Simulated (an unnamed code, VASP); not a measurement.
**AgCl: VASP beside the unnamed code**

File INCAR:

```
ALGO     = Normal         # electronic algorithm
EDIFF    = 1E-8           # SCF threshold, eV
ENCUT    = 520            # plane-wave cutoff, eV
GGA      = PE             # functional
ISIF     = 2              # what is computed and relaxed
ISMEAR   = -1             # smearing method
LASPH    = T              # aspherical terms in the spheres
LCHARG   = F              # write CHGCAR
LEFG     = T            
LREAL    = F              # projectors in reciprocal space
LWAVE    = F              # write WAVECAR
NBANDS   = 16             # bands
NELM     = 80             # most SCF steps
PREC     = Accurate       # precision mode
SIGMA    = 0.01           # smearing width, eV
```

The input KPOINTS:

```
k-points
0
Gamma
  9 9 9
```

POSCAR

```
AgCl
1.0
    3.4339730000      0.0515095950      0.0515095950
    0.0515095950      3.4339730000      0.0515095950
    0.0515095950      0.0515095950      3.4339730000
Ag Cl
1 1
Direct
    0.0000000000      0.0000000000      0.0000000000
    0.5000000000      0.5000000000      0.5000000000
```

Input for the unnamed code:

```yaml
crystal:
  lattice:
    - [3.433973, 0.051509595, 0.051509595]
    - [0.051509595, 3.433973, 0.051509595]
    - [0.051509595, 0.051509595, 3.433973]
  atoms:
    - { symbol: Ag, position: [0.0, 0.0, 0.0] }
    - { symbol: Cl, position: [0.5, 0.5, 0.5] }
kpoints:
  mp_grid: { grid: [9, 9, 9] }
scf:
  occupations: { method: fermi_dirac, width: 0.01 }
hamiltonian:
  xc: pbe
  pseudopotentials: { kind: all_electron, datasets: crystal }
output:
  forces: true
  stress: true
  eigenvalues: true
  efg: { contact_densities: true }
```

Change from the starting cell: equal xy, yz and zx shear strains of +3 %, crystal datasets.

Alike in both runs: task electric field gradients; functional PBE; k mesh 9 × 9 × 9; occupations fermi-dirac, width 0.01 eV; no spin polarisation.

|  | VASP | unnamed code |
| --- | --- | --- |
| version | VASP 6.6.1 | unnamed code |
| potentials or method | VASP PAW PBE potentials, release 64 (Ag, Cl), cutoff 520 eV | all-electron PAW with datasets made for the crystal, scalar-relativistic |

|  | VASP | unnamed code | unnamed code less VASP |
| --- | --- | --- | --- |
| gap on the k mesh at the Fermi level (eV) | 0.54 | 0.54 | +0.002 |
| pressure (GPa) | -0.2 | 0.0 | +0.13 |
| traceless stress, the component that is largest in VASP (GPa) | 0.36 | 0.35 | -0.004 |
| size of Vzz on the site where it differs most (V/Å²) | 11.9 | 11.2 | -0.65 |

The unnamed code ran all-electron here, and VASP with PAW potentials.

How long it took:

|  | VASP | unnamed code |
| --- | --- | --- |
| wall time | not given | 5.3 s |
| run on | 1 core | 1 thread |
| processor | AMD EPYC 7R13 (Zen 3) | Intel Xeon 6975P-C (Granite Rapids) |
| launch command | `mpirun -np 1 vasp_std > vasp.out` | `dft run input.yaml --threads 1 --pin off --max-ram 3072MiB --backend cpu --events-out ev --progress --plain --runs-dir out` |

Each time is that of a single run on a shared host, so it is rough. A time includes anything else that the run computed. The unnamed code was a development build. These times show the scale of the cost.
